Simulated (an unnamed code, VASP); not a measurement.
One calculation of LiTe3P4, two programs

File INCAR:

```
SYSTEM = LiTe3P4
  ALGO = Normal
  EDIFF = 1E-6
  EDIFFG = -0.04
  ENCUT = 600
  GGA = PE
  IBRION = 2
  ISIF = 3
  ISMEAR = 0
  LASPH = .TRUE.
  LCHARG = .FALSE.
  LREAL = .FALSE.
  LWAVE = .FALSE.
  NELM = 60
  NSW = 90
  PREC = Accurate
  SIGMA = 0.1
```

File KPOINTS:

```
k-points
0
G
  4 4 4
  0 0 0
```

POSCAR

```
LiTe3P4
1.0
    6.1356442800      0.0000000000      0.0000000000
    0.0000000000      6.1356442800      0.0000000000
    0.0000000000      0.0000000000      6.1356442800
Li Te P
1 3 4
Direct
    0.5000000000      0.5000000000      0.5000000000
    0.0000000000      0.5000000000      0.5000000000
    0.5000000000      0.0000000000      0.5000000000
    0.5000000000      0.5000000000      0.0000000000
    0.5000000000      0.0000000000      0.0000000000
    0.0000000000      0.5000000000      0.0000000000
    0.0000000000      0.0000000000      0.5000000000
    0.0000000000      0.0000000000      0.0000000000
```

Input for the unnamed code:

```yaml
crystal:
  lattice:
    - [6.13564428, 0.0, 0.0]
    - [0.0, 6.13564428, 0.0]
    - [0.0, 0.0, 6.13564428]
  atoms:
    - { symbol: Li, position: [0.5, 0.5, 0.5] }
    - { symbol: Te, position: [0.0, 0.5, 0.5] }
    - { symbol: Te, position: [0.5, 0.0, 0.5] }
    - { symbol: Te, position: [0.5, 0.5, 0.0] }
    - { symbol: P, position: [0.5, 0.0, 0.0] }
    - { symbol: P, position: [0.0, 0.5, 0.0] }
    - { symbol: P, position: [0.0, 0.0, 0.5] }
    - { symbol: P, position: [0.0, 0.0, 0.0] }
basis:
  ecutwfc: 420
kpoints:
  mp_grid: { grid: [4, 4, 4] }
hamiltonian:
  xc: pbe
scf:
  occupations: { method: gaussian, width: 0.1 }
  lower_state_search: "off"
output:
  forces: true
  stress: true
  eigenvalues: true
relax:
  adjacent_minimum: "off"
  f_tol: 0.04
  max_steps: 70
  cell: { stress_tol: 0.4 }
```

Alike in both runs: task relaxation of cell and atoms; functional PBE; k mesh 4 × 4 × 4; occupations gaussian, width 0.1 eV; no spin polarisation.

|  | VASP | unnamed code |
| --- | --- | --- |
| version | VASP 6.6.1 | unnamed code |
| potentials or method | VASP PAW PBE potentials, release 64 (Li_sv, Te, P), cutoff 600 eV | scalar-relativistic, plane waves, PAW |
| valence electrons in the cell | 41 | 71 |

VASP gave:

```
gap on the k mesh at the Fermi level, each at its own relaxed structure (eV) : none
relaxed volume (Å³/atom)                                                     : 21.02
relaxed length of the cell vector where the two differ most in proportion (Å)              : 5.519
```

Problem. What did the unnamed code give for the same quantities?

Solution. gap on the k mesh at the Fermi level, each at its own relaxed structure (eV): none; relaxed volume (Å³/atom): 20.93; relaxed length of the cell vector where the two differ most in proportion (Å): 5.512.

A gap of «none» marks a metal or a gap that the smearing closes. VASP's potentials hold 41 valence electrons a cell and the unnamed code's 71, so a difference there can come from the potentials and not from the codes.

Spin-orbit coupling is off throughout. Noted on VASP's run: the cutoff is under 1.25 times that of the potentials, so the pressure is a little rough; the volume moved by over 15 %.

Time and hardware:

- unnamed code: 31 s of wall time on 1 thread of an AMD EPYC 7B13 (Zen 3), started by `dft run input.yaml --threads 1 --pin off --max-ram 2048MiB --backend cpu --events-out ev --progress --plain --runs-dir out`.

Each time is that of a single run on a shared host, so it is rough. The unnamed code's time covers its whole relaxation, of 5 steps. The unnamed code was a development build. These times show the scale of the cost.
